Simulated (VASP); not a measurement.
# H (I4/mmm) in VASP: single point with r2SCAN

Aim: the single point of H with r2SCAN.

All numbers are computed with VASP 6.6.1; they aren't measurements. Logs are shortened: lines on timing, memory, paths and dates and some standing lists are left out, and cuts for length are marked.

**1. The cell of the first run**

Symmetry: I4/mmm, No. 139, tetragonal system. The conventional cell has a = 3.636 Å, b = 3.636 Å, c = 4.657 Å, α = 90.00°, β = 90.00°, γ = 90.00°. Within 1.0 Å of H (site symmetry 4mm) lie 1 H at 0.74 Å.

**2. Single point, r2SCAN**

File POSCAR:

```
H
1.0
   -1.8182064009      1.8182064009      2.3287342460
    1.8182064009     -1.8182064009      2.3287342460
    1.8182064009      1.8182064009     -2.3287342460
H
2
Direct
    0.9203694197      0.9203694197      0.0000000000
    0.0796305803      0.0796305803      0.0000000000
```

File INCAR.step1:

```
  PREC = Accurate
  ENCUT = 550
  ISMEAR = 0
  SIGMA = 0.01
  LREAL = False
  LASPH = True
  NELM = 120
  NBANDS = 8
  GGA = PE
  ALGO = Normal
  EDIFF = 1E-5
  LWAVE = True
  LCHARG = False
  GGA_COMPAT = False
```

File INCAR.step2:

```
  PREC = Accurate
  ENCUT = 550
  EDIFF = 1E-6
  ISMEAR = 0
  SIGMA = 0.01
  LREAL = False
  LASPH = True
  NELM = 120
  ALGO = Normal
  ISIF = 2
  LWAVE = False
  LCHARG = False
  METAGGA = R2SCAN
  LMIXTAU = True
  NBANDS = 8
  ISTART = 1
  GGA_COMPAT = False
```

File KPOINTS:

```
Automatic mesh
0
Gamma
  10 10 10
```

Potentials or basis: VASP PAW PBE potentials, release 64 (H).

Run with:

```
cat potpaw_PBE.64/H/POTCAR > POTCAR
cp INCAR.step1 INCAR
mpirun -np 1 vasp_std > vasp.out
cp INCAR.step2 INCAR
mpirun -np 1 vasp_std > vasp.out
```

OUTCAR:

```text
PREC = Accurate
   ENCUT = 550
   EDIFF = 1E-6
   ISMEAR = 0
   LREAL = False
   LASPH = True
   NELM = 120
   ISIF = 2
   METAGGA = R2SCAN
   ISTART = 1

 ion  position               nearest neighbor table
   1  0.920  0.920  0.000-   2 0.74
   2  0.080  0.080  0.000-   1 0.74

  LATTYP: Found a body centered tetragonal cell.
 ALAT       =     3.6364128018
 C/A-ratio  =     1.2807865184

  Lattice vectors:

 A1 = (  -1.8182064009,   1.8182064009,   2.3287342460)
 A2 = (   1.8182064009,  -1.8182064009,   2.3287342460)
 A3 = (   1.8182064009,   1.8182064009,  -2.3287342460)

Analysis of symmetry for initial positions (statically):
=====================================================================
 Subroutine PRICEL returns:
 Original cell was already a primitive cell.

 Routine SETGRP: Setting up the symmetry group for a
 body centered tetragonal supercell.

 Subroutine GETGRP returns: Found 16 space group operations
 (whereof 16 operations were pure point group operations)
 out of a pool of 16 trial point group operations.

The static configuration has the point symmetry D_4h.

Analysis of symmetry for dynamics (positions and initial velocities):
=====================================================================
 Subroutine PRICEL returns:
 Original cell was already a primitive cell.

 Routine SETGRP: Setting up the symmetry group for a
 body centered tetragonal supercell.

 Subroutine GETGRP returns: Found 16 space group operations
 (whereof 16 operations were pure point group operations)
 out of a pool of 16 trial point group operations.

The dynamic configuration has the point symmetry D_4h.

 Subroutine INISYM returns: Found 16 space group operations
 (whereof 16 operations are pure point group operations),
 and found     1 'primitive' translations

----------------------------------------------------------------------------------------

                                     Primitive cell

  volume of cell :      30.7940

  direct lattice vectors                    reciprocal lattice vectors
    -1.818206401  1.818206401  2.328734246     0.000000000  0.274996282  0.214708914
     1.818206401 -1.818206401  2.328734246     0.274996282  0.000000000  0.214708914
     1.818206401  1.818206401 -2.328734246     0.274996282  0.274996282  0.000000000

  length of vectors
     3.469114040  3.469114040  3.469114040     0.348888052  0.348888052  0.388903471

  position of ions in fractional coordinates (direct lattice)
     0.920369420  0.920369420  0.000000000
     0.079630580  0.079630580  0.000000000

  ion indices of the primitive-cell ions
   primitive index   ion index
                 1           1
                 2           2

----------------------------------------------------------------------------------------

 KPOINTS: Automatic mesh

Automatic generation of k-mesh.
 Grid dimensions read from file:
 generate k-points for:   10   10   10

 Generating k-lattice:

  Cartesian coordinates                     Fractional coordinates (reciprocal lattice)
     0.000000000  0.027499628  0.021470891     0.100000000 -0.000000000  0.000000000
     0.027499628  0.000000000  0.021470891    -0.000000000  0.100000000  0.000000000
     0.027499628  0.027499628  0.000000000     0.000000000  0.000000000  0.100000000

  Length of vectors
     0.034888805  0.034888805  0.038890347

  Shift w.r.t. Gamma in fractional coordinates (k-lattice)
     0.000000000  0.000000000  0.000000000

 Subroutine IBZKPT returns following result:
 ===========================================

 Found    102 irreducible k-points:

 Following reciprocal coordinates:
            Coordinates               Weight
  0.000000  0.000000  0.000000      1.000000
  0.100000  0.000000 -0.000000      8.000000
  0.200000  0.000000 -0.000000      8.000000
  0.300000  0.000000 -0.000000      8.000000
  0.400000  0.000000  0.000000      8.000000
  0.500000  0.000000  0.000000      4.000000
[... 16 lines left out ...]
  0.300000  0.300000 -0.000000      8.000000
  0.400000  0.300000 -0.000000     16.000000
 [... further k-points ...]
   k-points           NKPTS =    102   k-points in BZ     NKDIM =    102   number of bands    NBANDS=      8
   number of dos      NEDOS =    301   number of ions     NIONS =      2
   total plane-waves  NPLWV =  21952
   dimension x,y,z NGX =    28 NGY =   28 NGZ =   28
   dimension x,y,z NGXF=    56 NGYF=   56 NGZF=   56
   ions per type =               2
   NGX,Y,Z   is equivalent  to a cutoff of  13.42, 13.42, 13.42 a.u.
   NGXF,Y,Z  is equivalent  to a cutoff of  26.84, 26.84, 26.84 a.u.
 SYSTEM =  unknown system
   PREC   = accura    normal or accurate (medium, high low for compatibility)
   ISTART =      1    job   : 0-new  1-cont  2-samecut
   ICHARG =      0    charge: 1-file 2-atom 10-const
   ISPIN  =      1    spin polarized calculation?
   LNONCOLLINEAR =      F non collinear calculations
   LSORBIT =      F    spin-orbit coupling
   LASPH  =      T    aspherical Exc in radial PAW
   ENCUT  =  550.0 eV  40.42 Ry    6.36 a.u.   6.63  6.63  6.63*2*pi/ulx,y,z
   NELM   =    120;   NELMIN=  2; NELMDL=  0     # of ELM steps
   EDIFF  = 0.1E-05   stopping-criterion for ELM
   LREAL  =      F    real-space projection
   EDIFFG = 0.1E-04   stopping-criterion for IOM
   NSW    =      0    number of steps for IOM
   IBRION =     -1    ionic relax: 0-MD 1-quasi-New 2-CG
   NFREE  =      0    steps in history (QN), initial steepest desc. (CG)
   ISIF   =      2    stress and relaxation
   ISYM   =      2    0-nonsym 1-usesym 2-fastsym
   POTIM  = 0.5000    time-step for ionic-motion
   TEBEG  =    0.0;   TEEND  =   0.0 temperature during run
   PSTRESS=    0.0 pullay stress
   NELECT =       2.0000    total number of electrons
   NUPDOWN=      -1.0000    fix difference up-down
   EMIN   =  10.00;   EMAX   =-10.00  energy-range for DOS
   EFERMI =   0.00;   METHOD = LEGACY
   ISMEAR =     0;   SIGMA  =   0.01  broadening in eV -4-tet -1-fermi 0-gaus
   EFERMI_NEDOS =   21; number of points for ismear=-14 and -15
   IALGO  =     38    algorithm
   IMIX   =      4    mixing-type and parameters
     AMIX     =   0.40;   BMIX     =  1.00
     AMIX_MAG =   1.60;   BMIX_MAG =  1.00
  volume/ion in A,a.u.               =      15.40       103.90
  Fermi-wavevector in a.u.,A,eV,Ry     =   0.658056  1.243545  5.891832  0.433037
  Thomas-Fermi vector in A             =   1.729758
   LORBIT       =      0    0 simple, 1 ext, 2 COOP (PROOUT), +10 PAW based schemes
   METAGGA = R2SCAN    functional components
   LHFCALC =     F    Hartree Fock is set to
   AEXX    =    0.0000 exact exchange contribution
   IVDW    =     0    specifies the selected vdW correction
   LEPSILON=     F    determine dielectric tensor
   LRPA    =     F    only Hartree local field effects (RPA)
 non-spin polarized calculation
 Gauss-broadening in eV      SIGMA  =   0.01
  energy-cutoff  :      550.00
  volume of cell :       30.79
 maximum number of plane-waves:       912
   NGX = 13   NGY = 13   NGZ = 13

 number of electron       1.9999999 magnetization

 Free energy of the ion-electron system (eV)
  ---------------------------------------------------
  ext. energy  EPLUGINS =         0.00000000
  ---------------------------------------------------
  free energy    TOTEN  =        -6.90687386 eV

  energy without entropy =       -6.90687386  energy(sigma->0) =       -6.90687386

 E-fermi :  -9.2932     XC(G=0):  -4.4988

 val. band max:       -9.3438888544   @ k =   0.5000   0.5000   0.5000
 cond. band min:       0.9348204439   @ k =   0.5000   0.0000   0.0000
 fundamental gap:     10.2787092983
 Fermi energy:        -9.2932326676

 k-point     1 :       0.0000    0.0000    0.0000
  band No.  band energies     occupation
      1     -10.7471      2.00000
      2       4.1205      0.00000
      3       7.4707      0.00000
      4      12.9934      0.00000
      5      12.9934      0.00000
      6      15.8104      0.00000
      7      15.8104      0.00000
      8      16.7674      0.00000

 k-point     2 :       0.1000    0.0000   -0.0000
  band No.  band energies     occupation
      1     -10.6685      2.00000
      2       3.7427      0.00000
      3       7.6224      0.00000
      4      12.2225      0.00000
      5      12.5466      0.00000
      6      15.4186      0.00000
      7      16.3105      0.00000
      8      16.6667      0.00000

 k-point     3 :       0.2000    0.0000   -0.0000
  band No.  band energies     occupation
      1     -10.4530      2.00000
      2       2.8814      0.00000
      3       7.8586      0.00000
      4      10.7022      0.00000
      5      11.8202      0.00000
      6      15.9872      0.00000
      7      16.1462      0.00000
      8      16.3278      0.00000

 k-point     4 :       0.3000    0.0000   -0.0000
  band No.  band energies     occupation
      1     -10.1636      2.00000
      2       1.9352      0.00000
      3       7.9430      0.00000
      4       9.5370      0.00000
      5      11.2483      0.00000
      6      14.9733      0.00000
      7      15.4213      0.00000
      8      17.0762      0.00000

 k-point     5 :       0.4000    0.0000    0.0000
  band No.  band energies     occupation
      1      -9.9072      2.00000
      2       1.2087      0.00000
      3       7.8232      0.00000
      4       8.9934      0.00000
      5      10.9085      0.00000
      6      14.2705      0.00000
      7      15.0639      0.00000
      8      16.0597      0.00000
[... 177 lines left out ...]
 k-point    22 :      -0.2000    0.2000    0.0000
  band No.  band energies     occupation
      1     -10.3946      2.00000
      2       3.3827      0.00000
      3       6.3628      0.00000
      4      10.9623      0.00000
      5      12.1374      0.00000
      6      12.5946      0.00000
      7      15.4298      0.00000
      8      18.2988      0.00000

 k-point    23 :       0.3000    0.3000   -0.0000
  band No.  band energies     occupation
      1      -9.6720      2.00000
      2       1.7713      0.00000
      3       4.6953      0.00000
      4       8.3697      0.00000
      5      10.2626      0.00000
      6      14.9704      0.00000
      7      17.5574      0.00000
      8      18.6538      0.00000

 k-point    24 :       0.4000    0.3000   -0.0000
  band No.  band energies     occupation
      1      -9.6237      2.00000
      2       2.2313      0.00000
      3       4.0735      0.00000
      4       8.0283      0.00000
      5       9.4894      0.00000
      6      15.8603      0.00000
      7      16.8742      0.00000
      8      18.8992      0.00000

 [... further k-points ...]

------------------------ aborting loop because EDIFF is reached ----------------------------------------

  FORCE on cell =-STRESS in cart. coord.  units (eV):
  Direction    XX          YY          ZZ          XY          YZ          ZX
  --------------------------------------------------------------------------------------
  -------------------------------------------------------------------------------------
  Total       -0.0154690     -0.0154690     -0.0143419      0.0000000     -0.0000000      0.0000000
  in kB       -0.8048349     -0.8048349     -0.7461906      0.0000000     -0.0000000      0.0000000
  external PRESSURE =      -0.7852868 kB  Pullay stress =       0.0000000 kB

 VOLUME and BASIS-vectors are now :
 -----------------------------------------------------------------------------
  energy-cutoff  :      550.00
  volume of cell :       30.79
      direct lattice vectors                 reciprocal lattice vectors
    -1.818206401  1.818206401  2.328734246     0.000000000  0.274996282  0.214708914
     1.818206401 -1.818206401  2.328734246     0.274996282  0.000000000  0.214708914
     1.818206401  1.818206401 -2.328734246     0.274996282  0.274996282  0.000000000

 POSITION                                       TOTAL-FORCE (eV/Angst)
 -----------------------------------------------------------------------------------
      0.00000      0.00000      4.28659         0.000000      0.000000     -0.006151
      0.00000      0.00000      0.37088        -0.000000     -0.000000      0.006151
 -----------------------------------------------------------------------------------
    total drift:                                0.000000     -0.000000      0.000000

  FREE ENERGIE OF THE ION-ELECTRON SYSTEM (eV)
  ---------------------------------------------------
  free  energy   TOTEN  =        -6.9068738624 eV

  energy  without entropy=       -6.9068738624  energy(sigma->0) =       -6.90687386
```

Wall time 1.7 min (1 thread of Intel Xeon 8481C, shared host); peak memory 0.16 GiB.

Results:

```
Free energy            : -6.9069 eV
Pressure               : -0.1 GPa
Largest force          : 0.006 eV/Å
Band gap on the k mesh : 10.28 eV (least direct gap 10.74 eV)
```

Forces in eV/Å, atoms in the order of the input:
```
H    0.000  0.000 -0.006
H    0.000  0.000  0.006
```

Caveat: the PAW data sets were made with another functional, which shifts forces and pressure a little. A k mesh can miss the band edges.
